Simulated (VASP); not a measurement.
Wanted: the native input for a VASP 6.6.1 run.

```yaml
Task: single point
Functional: PBE
Potentials_or_basis: VASP PAW PBE potentials, release 64 (B, N)
Cutoff: 520 eV
k_mesh: 9 × 9 × 1
Occupations: gaussian, width 0.01 eV
Spin: no spin polarisation
Dipole_correction: no
Further_INCAR_settings: ALGO = Normal; EDIFF = 1e-06; NBANDS = 11; NELMDL = -8
```

The structure of BN lies in POSCAR:

```
BN
1.0
    2.5040000000      0.0000000000      0.0000000000
   -1.2520000000      2.1685276111      0.0000000000
    0.0000000000      0.0000000000     20.0000000000
B N
1 1
Direct
    0.3333333333      0.6666666667      0.5000000000
    0.6666666667      0.3333333333      0.5000000000
```

The input as run:

INCAR

```
ALGO = Normal
EDIFF = 1E-6
ENCUT = 520
GGA = PE
GGA_COMPAT = False
ISIF = 2
ISMEAR = 0
LASPH = True
LCHARG = False
LREAL = False
LWAVE = False
NBANDS = 11
NELM = 120
NELMDL = -8
PREC = Accurate
SIGMA = 0.01
```

KPOINTS

```
k-points
0
Gamma
  9 9 1
```

Potentials or basis: VASP PAW PBE potentials, release 64 (B, N).

Command:

```sh
$ cat potpaw_PBE.64/B/POTCAR potpaw_PBE.64/N/POTCAR > POTCAR
$ mpirun -np 1 vasp_std > vasp.out
```

Results of the run:

The band gap on the k mesh is 4.68 eV, indirect (least direct gap 4.69 eV).

It took 17 s on 1 thread of AMD EPYC 9R45 96-Core Processor (Zen 5) (shared host), peak memory 0.19 GiB.
